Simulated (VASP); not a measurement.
# ZrTiN (P4/nmm) in VASP: further runs, part 2 of 2

VASP 6.6.1. The steps go on from the part before.

## (4) Single point, PBE (volume scaled by 0.91, then relaxed in part)

INCAR reads:

```
PREC = Accurate
ENCUT = 520
EDIFF = 1E-7
ISMEAR = 0
SIGMA = 0.1
LREAL = F
LASPH = T
NELM = 60
ALGO = Normal
ISIF = 2
LWAVE = F
LCHARG = T
GGA = PE
LELF = T
LVHAR = T
NBANDS = 38
```

KPOINTS reads:

```
regular mesh
0
Gamma
  12 12 6
```

POSCAR reads:

```
ZrTiN
1.0
    3.1670757817      0.0000000000      0.0000000000
    0.0000000000      3.1670757817      0.0000000000
    0.0000000000      0.0000000000      7.7277280661
Zr Ti N
2 2 2
Direct
    0.0000000000      0.5000000000      0.6413217959
    0.5000000000      0.0000000000      0.3586782041
    0.0000000000      0.5000000000      0.0931792655
    0.5000000000      0.0000000000      0.9068207345
    0.0000000000      0.5000000000      0.3541352328
    0.5000000000      0.0000000000      0.6458647672
```

Potentials or basis: VASP PAW PBE potentials, release 64 (Zr_sv, Ti_sv, N).

On the command line:

```bash
$ cat potpaw_PBE.64/Zr_sv/POTCAR potpaw_PBE.64/Ti_sv/POTCAR potpaw_PBE.64/N/POTCAR > POTCAR
$ mpirun -np 1 vasp_std > vasp.out
```

OUTCAR:

```text
PREC = Accurate
   ENCUT = 520
   EDIFF = 1E-7
   ISMEAR = 0
   LREAL = F
   LASPH = T
   NELM = 60
   ISIF = 2
   GGA = PE

 ion  position               nearest neighbor table
   1  0.000  0.500  0.641-   5 2.22   6 2.24   6 2.24   6 2.24   6 2.24   4 3.04   4 3.04   4 3.04
                             4 3.04   2 3.13   2 3.13   2 3.13   2 3.13
   2  0.500  0.000  0.359-   6 2.22   5 2.24   5 2.24   5 2.24   5 2.24   3 3.04   3 3.04   3 3.04
                             3 3.04   1 3.13   1 3.13   1 3.13   1 3.13
   3  0.000  0.500  0.093-   5 2.02   4 2.66   4 2.66   4 2.66   4 2.66   2 3.04   2 3.04   2 3.04
                             2 3.04
   4  0.500  0.000  0.907-   6 2.02   3 2.66   3 2.66   3 2.66   3 2.66   1 3.04   1 3.04   1 3.04
                             1 3.04
[... 1198 lines left out ...]
  in kB      200.8692582    200.8692582    201.6401573      0.0000000      0.0000000      0.0000000
  external PRESSURE =     201.1262246 kB  Pullay stress =       0.0000000 kB

 VOLUME and BASIS-vectors are now :
 -----------------------------------------------------------------------------
  energy-cutoff  :      520.00
  volume of cell :       77.51
      direct lattice vectors                 reciprocal lattice vectors
     3.167075782  0.000000000  0.000000000     0.315748681  0.000000000  0.000000000
     0.000000000  3.167075782  0.000000000     0.000000000  0.315748681  0.000000000
     0.000000000  0.000000000  7.727728066     0.000000000  0.000000000  0.129404139

 POSITION                                       TOTAL-FORCE (eV/Angst)
 -----------------------------------------------------------------------------------
      0.00000      1.58354      4.95596         0.000000      0.000000      0.021920
      1.58354      0.00000      2.77177         0.000000     -0.000000     -0.021920
      0.00000      1.58354      0.72006         0.000000      0.000000     -0.040712
      1.58354      0.00000      7.00766         0.000000      0.000000      0.040712
      0.00000      1.58354      2.73666         0.000000     -0.000000      0.015108
      1.58354      0.00000      4.99107         0.000000      0.000000     -0.015108
 -----------------------------------------------------------------------------------
    total drift:                                0.000000      0.000000      0.000000

  FREE ENERGIE OF THE ION-ELECTRON SYSTEM (eV)
  ---------------------------------------------------
  free  energy   TOTEN  =       -56.2964046941 eV

  energy  without entropy=      -56.2748928012  energy(sigma->0) =      -56.28564875
```

OSZICAR:

```text
N       E                     dE             d eps       ncg     rms          rms(c)
DAV:   1     0.810108564557E+03    0.81011E+03   -0.29354E+04  8520   0.178E+03
DAV:   2     0.474058516451E+02   -0.76270E+03   -0.73475E+03  8770   0.552E+02
DAV:   3    -0.573594484981E+02   -0.10477E+03   -0.10220E+03 13460   0.182E+02
DAV:   4    -0.648621559583E+02   -0.75027E+01   -0.74615E+01 12160   0.453E+01
DAV:   5    -0.653607420523E+02   -0.49859E+00   -0.49819E+00 12910   0.103E+01    0.374E+01
DAV:   6    -0.571955013185E+02    0.81652E+01   -0.60135E+01 11754   0.422E+01    0.158E+01
DAV:   7    -0.572025533782E+02   -0.70521E-02   -0.19466E+01 13454   0.239E+01    0.108E+01
DAV:   8    -0.563269024423E+02    0.87565E+00   -0.78692E+00 11796   0.136E+01    0.563E+00
DAV:   9    -0.562937082736E+02    0.33194E-01   -0.71854E-01 11712   0.403E+00    0.120E+00
DAV:  10    -0.562976728013E+02   -0.39645E-02   -0.12105E-01 12558   0.184E+00    0.683E-01
DAV:  11    -0.562962143797E+02    0.14584E-02   -0.27962E-02 11598   0.963E-01    0.136E-01
DAV:  12    -0.562964232583E+02   -0.20888E-03   -0.13969E-03 11750   0.298E-01    0.459E-02
DAV:  13    -0.562963994210E+02    0.23837E-04   -0.20721E-04 12684   0.101E-01    0.182E-02
DAV:  14    -0.562964063523E+02   -0.69313E-05   -0.36521E-05 11094   0.422E-02    0.834E-03
DAV:  15    -0.562964045977E+02    0.17546E-05   -0.48718E-06 13134   0.125E-02    0.257E-03
DAV:  16    -0.562964047488E+02   -0.15104E-06   -0.27555E-07  9086   0.342E-03    0.125E-03
DAV:  17    -0.562964046303E+02    0.11850E-06   -0.83394E-08  6148   0.193E-03    0.361E-04
DAV:  18    -0.562964046941E+02   -0.63795E-07   -0.26379E-08  5906   0.108E-03
   1 F= -.56296405E+02 E0= -.56285649E+02  d E =-.215119E-01
```

It took 5.2 min on 1 thread of Intel Xeon 6975P-C, shared host; peak memory 0.39 GiB.

Results:

| Item | Value |
| --- | --- |
| Free energy | -56.2964 eV |
| Pressure | 20.1 GPa |
| Largest force | 0.041 eV/Å |
| Band gap on the k mesh | zero (band 29 reaches 11.26 eV, above the bottom of band 30 at 10.14 eV) |

Forces in eV/Å, atoms in the order of the input:
```
Zr   0.000  0.000  0.022
Zr   0.000  0.000 -0.022
Ti   0.000  0.000 -0.041
Ti   0.000  0.000  0.041
N    0.000  0.000  0.015
N    0.000  0.000 -0.015
```

## (5) Single point, PBE (volume scaled by 0.94, then relaxed in part)

INCAR reads:

```
PREC = Accurate
ENCUT = 520
EDIFF = 1E-7
ISMEAR = 0
SIGMA = 0.1
LREAL = False
LASPH = True
NELM = 100
ALGO = Normal
ISIF = 2
LWAVE = False
LCHARG = True
GGA = PE
LELF = True
LVHAR = True
NBANDS = 38
```

KPOINTS reads:

```
Automatic mesh
0
Gamma
  12 12 6
```

POSCAR reads:

```
ZrTiN
1.0
    3.1941546889      0.0000000000      0.0000000000
    0.0000000000      3.1941546889      0.0000000000
    0.0000000000      0.0000000000      7.8477166443
Zr Ti N
2 2 2
Direct
    0.0000000000      0.5000000000      0.6391351100
    0.5000000000      0.0000000000      0.3608648900
    0.0000000000      0.5000000000      0.0952114157
    0.5000000000      0.0000000000      0.9047885843
    0.0000000000      0.5000000000      0.3540282681
    0.5000000000      0.0000000000      0.6459717319
```

On the command line:

```bash
$ cat potpaw_PBE.64/Zr_sv/POTCAR potpaw_PBE.64/Ti_sv/POTCAR potpaw_PBE.64/N/POTCAR > POTCAR
$ mpirun -np 1 vasp_std > vasp.out
```

Wall time 4.6 min (1 thread of Intel Xeon 6975P-C, shared host); peak memory 0.4 GiB.

The run converged. Its results:

```
Free energy            : -56.5556 eV
Pressure               : 12.5 GPa
Largest force          : 0.032 eV/Å
Band gap on the k mesh : zero (band 29 reaches 10.93 eV, above the bottom of band 30 at 9.79 eV)
```

Forces on the atoms (eV/Å):
```
Zr   0.000  0.000  0.018
Zr   0.000  0.000 -0.018
Ti   0.000  0.000 -0.032
Ti   0.000  0.000  0.032
N    0.000  0.000  0.015
N    0.000  0.000 -0.015
```

Levels at points of the mesh, in eV from the Fermi level:
| k point | band 26 | band 27 | band 28 | band 29 | band 30 | band 31 | band 32 | band 33 |
| --- | --- | --- | --- | --- | --- | --- | --- | --- |
| (0.00, 0.00, 0.00) | -3.02 | -2.27 | -1.26 | -1.13 | 0.38 | 0.38 | 1.39 | 1.88 |
| (0.50, 0.00, 0.00) | -1.69 | -0.58 | -0.58 | 0.40 | 0.40 | 1.18 | 1.18 | 2.39 |
| (0.50, 0.50, 0.00) | -2.40 | -1.57 | -1.57 | 0.03 | 0.03 | 0.83 | 0.83 | 3.22 |
| (0.00, 0.00, 0.50) | -2.88 | -2.38 | -2.00 | -0.29 | 0.47 | 0.47 | 1.45 | 1.45 |
| (0.50, 0.00, 0.50) | -1.70 | -0.42 | -0.42 | 0.24 | 0.24 | 1.81 | 1.81 | 2.92 |
| (0.50, 0.50, 0.50) | -2.50 | -1.10 | -1.10 | -0.12 | -0.12 | 1.52 | 1.52 | 3.22 |

## (6) Single point, PBE (volume scaled by 0.97, then relaxed in part)

INCAR reads:

```
SYSTEM = ZrTiN
  ALGO = Normal
  EDIFF = 1E-7
  ENCUT = 520
  GGA = PE
  ISIF = 2
  ISMEAR = 0
  LASPH = .True.
  LCHARG = .True.
  LELF = .True.
  LREAL = .False.
  LVHAR = .True.
  LWAVE = .False.
  NBANDS = 38
  NELM = 80
  PREC = Accurate
  SIGMA = 0.1
```

KPOINTS reads:

```
k-points
0
Gamma
  12 12 6
  0 0 0
```

POSCAR reads:

```
ZrTiN
1.0
    3.2232722892      0.0000000000      0.0000000000
    0.0000000000      3.2232722892      0.0000000000
    0.0000000000      0.0000000000      7.9525259440
Zr Ti N
2 2 2
Direct
    0.0000000000      0.5000000000      0.6372896298
    0.5000000000      0.0000000000      0.3627103702
    0.0000000000      0.5000000000      0.0968849611
    0.5000000000      0.0000000000      0.9031150389
    0.0000000000      0.5000000000      0.3540243523
    0.5000000000      0.0000000000      0.6459756477
```

Potentials or basis: VASP PAW PBE potentials, release 64 (Zr_sv, Ti_sv, N).

On the command line:

```bash
$ cat potpaw_PBE.64/Zr_sv/POTCAR potpaw_PBE.64/Ti_sv/POTCAR potpaw_PBE.64/N/POTCAR > POTCAR
$ mpirun -np 1 vasp_std > vasp.out
```

Wall time 4.8 min (1 thread of Intel Xeon 6975P-C, shared host); peak memory 0.41 GiB.

The run converged. Its results:

```
Free energy            : -56.7015 eV
Pressure               : 5.9 GPa
Largest force          : 0.035 eV/Å
Band gap on the k mesh : zero (band 29 reaches 10.54 eV, above the bottom of band 30 at 9.45 eV)
```

Forces in eV/Å, atoms in the order of the input:
```
Zr   0.000  0.000  0.019
Zr   0.000  0.000 -0.019
Ti   0.000  0.000 -0.035
Ti   0.000  0.000  0.035
N    0.000  0.000  0.009
N    0.000  0.000 -0.009
```

Stress tensor (GPa, compression positive):
```
5.81 0.00 0.00
0.00 5.81 0.00
0.00 0.00 5.95
```

Levels at points of the mesh, in eV from the Fermi level:
| k point | band 25 | band 26 | band 27 | band 28 | band 29 | band 30 | band 31 | band 32 | band 33 | band 34 |
| --- | --- | --- | --- | --- | --- | --- | --- | --- | --- | --- |
| (0.00, 0.00, 0.00) | -3.04 | -2.93 | -2.22 | -1.19 | -1.05 | 0.35 | 0.35 | 1.37 | 1.74 | 2.09 |
| (0.50, 0.00, 0.00) | -1.66 | -1.66 | -0.58 | -0.58 | 0.42 | 0.42 | 1.05 | 1.05 | 2.27 | 2.27 |
| (0.50, 0.50, 0.00) | -2.37 | -2.37 | -1.54 | -1.54 | -0.03 | -0.03 | 0.89 | 0.89 | 3.08 | 3.08 |
| (0.00, 0.00, 0.50) | -2.92 | -2.82 | -2.37 | -1.88 | -0.25 | 0.45 | 0.45 | 1.37 | 1.37 | 1.44 |
| (0.50, 0.00, 0.50) | -1.65 | -1.65 | -0.47 | -0.47 | 0.26 | 0.26 | 1.64 | 1.64 | 2.78 | 2.78 |
| (0.50, 0.50, 0.50) | -2.45 | -2.45 | -1.10 | -1.10 | -0.17 | -0.17 | 1.55 | 1.55 | 3.08 | 3.08 |

## (7) The runs side by side

| cell | k mesh | gap on the mesh (eV) | pressure (GPa) | largest force (eV/Å) |
| --- | --- | --- | --- | --- |
| a = 3.252, b = 3.252, c = 8.053 Å, 6 atoms | 6 × 6 × 2 | none | 0.0 | 0.08 |
| a = 3.145, b = 3.145, c = 7.579 Å, 6 atoms | 12 × 12 × 6 | none | 28.4 | 0.04 |
| a = 3.167, b = 3.167, c = 7.728 Å, 6 atoms | 12 × 12 × 6 | none | 20.1 | 0.04 |
| a = 3.194, b = 3.194, c = 7.848 Å, 6 atoms | 12 × 12 × 6 | none | 12.5 | 0.03 |
| a = 3.223, b = 3.223, c = 7.953 Å, 6 atoms | 12 × 12 × 6 | none | 5.9 | 0.03 |

Alike in all rows: task single point; level PBE; potentials or basis VASP PAW PBE potentials, release 64 (Zr_sv, Ti_sv, N); no spin polarisation; cutoff (eV) 520; smearing gaussian 0.1 eV.

Caveats: some runs use coarse meshes.

Absolute energies hang on the potentials; compare differences alone.
